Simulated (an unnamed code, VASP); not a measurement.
One calculation of TePtS, two programs

```
CELL_PARAMETERS angstrom
3.86193 0.00000 0.00000
-1.93096 3.34453 0.00000
0.00000 0.00000 30.57570
ATOMIC_POSITIONS crystal
Pt 0.33333 0.66667 0.29409
S 0.66667 0.33333 0.33768
Te 0.66667 0.33333 0.25128
```

Alike in both runs: task single point; functional HSE06; k mesh 6 × 6 × 1; no spin polarisation.

|  | VASP | unnamed code |
| --- | --- | --- |
| version | VASP 6.6.1 | unnamed code |
| potentials or method | VASP PAW PBE potentials, release 64 (Pt, S, Te) | plane waves, PAW |
| plane-wave cutoff (eV) | 520 | 420 |
| occupations | gaussian, width 0.01 eV | fixed |
| valence electrons in the cell | 22 | 40 |

|  | VASP | unnamed code | unnamed code less VASP |
| --- | --- | --- | --- |
| gap on the k mesh at the Fermi level (eV) | 0.84 | 0.86 | +0.020 |
| rms of the force components (eV/Å) | 0.199 | 0.164 | -0.0351 |

Atom by atom the forces differ by 0.041 eV/Å (rms over components). VASP's potentials hold 22 valence electrons a cell and the unnamed code's 40, so a difference there can come from the potentials and not from the codes. The unnamed code's warnings: stress exchange threshold loose, stress scf threshold loose.

Spin-orbit coupling is off throughout.

How long it took:

|  | VASP | unnamed code |
| --- | --- | --- |
| wall time | not given | 210 s |
| run on | 1 core | 4 threads |
| processor | AMD EPYC 7571 | Arm Neoverse V2 |
| launch command | `mpirun -np 1 vasp_std > vasp.out` | `dft run input.yaml --threads 4 --pin off --max-ram 5529MiB --backend cpu --events-out ev --progress --plain --runs-dir out` |

Each time is that of a single run on a host shared with other jobs, which can slow it. A time includes anything else that the run computed. The unnamed code was a development build. These times show the scale of the cost.
